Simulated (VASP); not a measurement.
A run of VASP 6.6.1:

INCAR

```
PREC = Accurate ; ENCUT = 400
EDIFF = 1E-6 ; ISMEAR = 1
SIGMA = 0.1 ; LREAL = F
LASPH = T ; NELM = 120
ALGO = Normal ; ISIF = 2
LWAVE = F ; LCHARG = F
LDIPOL = T ; IDIPOL = 3
DIPOL = 0.5 0.5 0.657 ; GGA = CA
NBANDS = 30 ; GGA_COMPAT = F
NELMDL = -8
```

The input KPOINTS:

```
regular mesh
0
Gamma
  12 4 1
```

Contents of POSCAR:

```
Al
1.0
    2.9538694692      0.0000000000      0.0000000000
    0.0000000000      8.3548045690      0.0000000000
    0.0000000000      0.0000000000     26.4889588861
Al
12
Direct
    0.5000000000      0.5000000000      0.5453607173
    0.5000000000      0.8250816863      0.5445879779
    0.5000000000      0.1749183137      0.5445879779
    0.0000000000      0.6660023120      0.6194776315
    0.0000000000      0.0000000000      0.6180307216
    0.0000000000      0.3339976880      0.6194776315
    0.5000000000      0.8358854565      0.6939202048
    0.5000000000      0.1641145435      0.6939202048
    0.5000000000      0.5000000000      0.6937293347
    0.0000000000      0.0000000000      0.7699678238
    0.0000000000      0.3345818206      0.7680829595
    0.0000000000      0.6654181794      0.7680829595
```

Potentials or basis: VASP PAW LDA potentials, release 64 (Al).

Command:

```sh
$ cat potpaw_LDA.64/Al/POTCAR > POTCAR
$ mpirun -np 1 vasp_std > vasp.out
```

Hardware: 1 thread of Intel Xeon 8481C (shared host).

Question: How long does it take, and how much memory?

Answer: It took 11 min on 1 thread of Intel Xeon 8481C (shared host), peak memory 0.45 GiB. Counts: scf iterations 30, k points 21.
